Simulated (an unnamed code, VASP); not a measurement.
Two plane-wave programs on ZrB

Contents of INCAR:

```
ALGO = Normal
EDIFF = 1E-6
ENCUT = 520
GGA = PS
ISIF = 2
ISMEAR = 0
LASPH = True
LCHARG = False
LREAL = False
LWAVE = False
NBANDS = 23
NELM = 60
PREC = Accurate
SIGMA = 0.1
```

Contents of KPOINTS:

```
k-points
0
Gamma
  16 16 12
```

POSCAR

```
ZrB
1.0
    2.4311025527      2.4311025527      0.0000000000
   -2.4311025527      2.4311025527      0.0000000000
    0.0000000000      0.0000000000      5.0566933097
Zr B
2 2
Direct
    0.0000000000      0.0000000000      0.0000000000
    0.5000000000      0.5000000000      0.5000000000
    0.5000000000      0.5000000000      0.0000000000
    0.0000000000      0.0000000000      0.5000000000
```

Input for the unnamed code:

```yaml
crystal:
  lattice:
    - [2.4311025527, 2.4311025527, 0.0]
    - [-2.4311025527, 2.4311025527, 0.0]
    - [0.0, 0.0, 5.0566933097]
  atoms:
    - { symbol: Zr, position: [0.0, 0.0, 0.0] }
    - { symbol: Zr, position: [0.5, 0.5, 0.5] }
    - { symbol: B, position: [0.5, 0.5, 0.0] }
    - { symbol: B, position: [0.0, 0.0, 0.5] }
basis:
  ecutwfc: 420
kpoints:
  mp_grid: { grid: [16, 16, 12] }
hamiltonian:
  xc: pbesol
scf:
  occupations: { method: gaussian, width: 0.1 }
output:
  forces: true
  stress: true
  eigenvalues: true
```

Change from the starting cell: strain along c alone, the other axes held, atoms relaxed: +4.0 %.

Alike in both runs: task single point; functional PBEsol; k mesh 16 × 16 × 12; occupations gaussian, width 0.1 eV; no spin polarisation.

|  | VASP | unnamed code |
| --- | --- | --- |
| version | VASP 6.6.1 | unnamed code |
| potentials or method | VASP PAW PBE potentials, release 64 (Zr_sv, B), cutoff 520 eV | scalar-relativistic, plane waves, PAW |
| valence electrons in the cell | 30 | 30 |

|  | VASP | unnamed code | unnamed code less VASP |
| --- | --- | --- | --- |
| gap on the k mesh at the Fermi level (eV) | none | none | - |
| pressure (GPa) | -5.5 | -5.7 | -0.18 |
| traceless stress, the component that is largest in VASP (GPa) | -7.17 | -7.14 | +0.038 |

VASP's potentials were made for PBE, not for PBEsol. A gap of «none» marks a metal or a gap that the smearing closes. The functional is the same, so the differences come from potentials, cutoffs and numerics.

How long it took:

- unnamed code: 13 s of wall time on 1 thread of an Arm Neoverse V2, started by `dft run input.yaml --threads 1 --pin off --max-ram 2560MiB --backend cpu --events-out ev --progress --plain --runs-dir out`.

Each time is that of a single run on a shared host, so it is rough. A time includes anything else that the run computed. The unnamed code was a development build.
